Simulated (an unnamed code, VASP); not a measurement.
## One calculation of BP2, two programs

```xyz
3
Lattice="1.5788 0.9115 5.1497 -1.5788 0.9115 5.1497 0.0000 -1.8230 5.1497" Properties=species:S:1:pos:R:3 pbc="T T T"
B     0.0000    0.0000    0.0000
P     0.0000    0.0000    3.8623
P     0.0000    0.0000   11.5868
```

Alike in both runs: task relaxation of cell and atoms; functional PBE; k mesh 7 × 7 × 7; occupations gaussian, width 0.2 eV; no spin polarisation.

```csv
,VASP,unnamed code
version,VASP 6.6.1,unnamed code
potentials or method,"VASP PAW PBE potentials, release 64 (B, P)","scalar-relativistic, plane waves, PAW"
plane-wave cutoff (eV),500,420
valence electrons in the cell,13,13
```

The unnamed code gave:

- gap on the k mesh at the Fermi level, each at its own relaxed structure (eV): none
- relaxed volume (Å³/atom): 11.95
- relaxed length of the cell vector where the two differ most in proportion (Å): 4.836

**Question.** Which values does VASP return?

**Answer.** gap on the k mesh at the Fermi level, each at its own relaxed structure (eV): none; relaxed volume (Å³/atom): 11.90; relaxed length of the cell vector where the two differ most in proportion (Å): 4.827.

A gap of «none» marks a metal or a gap that the smearing closes.

Noted on VASP's run: the volume moved by over 15 %.

Time and hardware:

- unnamed code: 13 s of wall time on 1 thread of an Intel Xeon at 2.7 GHz, started by `dft run input.yaml --threads 1 --pin off --max-ram 2560MiB --backend cpu --events-out ev --progress --plain --runs-dir out`.

Each time is that of a single run on a host shared with other jobs, which can slow it. The unnamed code's time covers its whole relaxation, of 8 steps. The unnamed code was a development build.
